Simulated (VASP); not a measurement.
Set up this calculation in VASP 6.6.1, as the native input.

```yaml
Task: single point
Functional: PBE
Potentials_or_basis: VASP PAW PBE potentials, release 64 (Rh_pv)
Cutoff: 500 eV
k_mesh: 18 × 18 × 18
Occupations: methfessel-paxton, width 0.2 eV
Spin: no spin polarisation
Dipole_correction: no
Further_INCAR_settings: ALGO = Normal; EDIFF = 1e-06; NBANDS = 14
```

The structure of Rh lies in POSCAR:

```
Rh
1.0
    0.0000000000      1.9337548750      1.9337548750
    1.9337548750      0.0000000000      1.9337548750
    1.9337548750      1.9337548750      0.0000000000
Rh
1
Direct
    0.0000000000      0.0000000000      0.0000000000
```

One way to write it, as run:

INCAR

```
ALGO = Normal
EDIFF = 1E-6
ENCUT = 500
GGA = PE
GGA_COMPAT = False
ISIF = 2
ISMEAR = 1
LASPH = True
LCHARG = False
LREAL = False
LWAVE = False
NBANDS = 14
NELM = 120
PREC = Accurate
SIGMA = 0.2
```

KPOINTS

```
k-points
0
Gamma
  18 18 18
```

Potentials or basis: VASP PAW PBE potentials, release 64 (Rh_pv).

Launch:

```console
$ cat potpaw_PBE.64/Rh_pv/POTCAR > POTCAR
$ mpirun -np 1 vasp_std > vasp.out
```

It gave:

```
Pressure               : -7.0 GPa
Band gap on the k mesh : zero (an odd number of electrons rules out a gap without spin polarisation)
```

Caveat: the cell stands under tension.

Run time: 22 s on 1 thread of Intel Xeon 8481C (shared host), peak memory 0.15 GiB.
